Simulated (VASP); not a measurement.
Wanted: the native input for a VASP 6.6.1 run.

```yaml
Task: G0W0 quasiparticle levels
Functional: PBEsol
Potentials_or_basis: VASP PAW PBE potentials, release 64 (Cd_GW, F_GW)
Cutoff: 500 eV
k_mesh: 4 × 4 × 4
Occupations: gaussian, width 0.01 eV
Spin: no spin polarisation
Dipole_correction: no
GW_scheme: G0W0
GW_iterations: 1
Cutoff_of_the_response_function: 200
Frequency_points: 96
Empty_bands: 101
Further_INCAR_settings: ALGO = EVGW0; EDIFF = 1e-08; NBANDS = 114
```

Crystal: CdF2.

```
Cd F
1.0
     0.00000    2.68258    2.68258
     2.68258    0.00000    2.68258
     2.68258    2.68258    0.00000
Cd F
1 2
Cartesian
  0.0000 0.0000 0.0000
  1.3413 1.3413 1.3413
  4.0239 4.0239 4.0239
```

The input as run:

POSCAR

```
CdF2
1.0
    0.0000000000      2.6825809990      2.6825809990
    2.6825809990      0.0000000000      2.6825809990
    2.6825809990      2.6825809990      0.0000000000
Cd F
1 2
Direct
    0.0000000000      0.0000000000      0.0000000000
    0.2500000000      0.2500000000      0.2500000000
    0.7500000000      0.7500000000      0.7500000000
```

INCAR.step1

```
PREC = Accurate
ENCUT = 500
EDIFF = 1E-8
ISMEAR = 0
SIGMA = 0.01
LREAL = False
LASPH = True
NELM = 60
ALGO = Normal
LWAVE = True
LCHARG = False
GGA = PS
```

INCAR.step2

```
PREC = Accurate
ENCUT = 500
EDIFF = 1E-8
ISMEAR = 0
SIGMA = 0.01
LREAL = False
LASPH = True
NELM = 1
ALGO = Exact
LWAVE = True
LCHARG = False
GGA = PS
NBANDS = 114
LOPTICS = True
ISTART = 1
```

INCAR.step3

```
PREC = Accurate
ENCUT = 500
EDIFF = 1E-8
ISMEAR = 0
SIGMA = 0.01
LREAL = False
LASPH = True
ALGO = EVGW0
LWAVE = False
LCHARG = False
GGA = PS
NELMGW = 1
NBANDS = 114
ENCUTGW = 200.0
NOMEGA = 96
PRECFOCK = Fast
ISTART = 1
NBANDSGW = 21
OMEGAMAX = 20
```

KPOINTS

```
regular mesh
0
Gamma
  4 4 4
```

Potentials or basis: VASP PAW PBE potentials, release 64 (Cd_GW, F_GW).

Command:

```console
$ cat potpaw_PBE.64/Cd_GW/POTCAR potpaw_PBE.64/F_GW/POTCAR > POTCAR
$ cp INCAR.step1 INCAR
$ mpirun -np 1 vasp_std > vasp.out
$ cp INCAR.step2 INCAR
$ mpirun -np 1 vasp_std > vasp.out
$ cp INCAR.step3 INCAR
$ mpirun -np 1 vasp_std > vasp.out
```

It gave:

```json
{"Quasiparticle gap": "5.49 eV", "Least direct quasiparticle gap": "6.35 eV", "Band gap of the starting levels on the mesh": "2.97 eV", "Least direct gap of the starting levels on the mesh": "3.43 eV"}
```

Caveat: the k points lie up to 0.51 Å⁻¹ apart; bands, screening cutoff and mesh are small and nothing is extrapolated, so the quasiparticle values aren't converged.

Run time: 2.2 min on 1 thread of Intel(R) Xeon(R) 6975P-C (Granite Rapids), with other jobs on the host, peak memory 0.49 GiB.
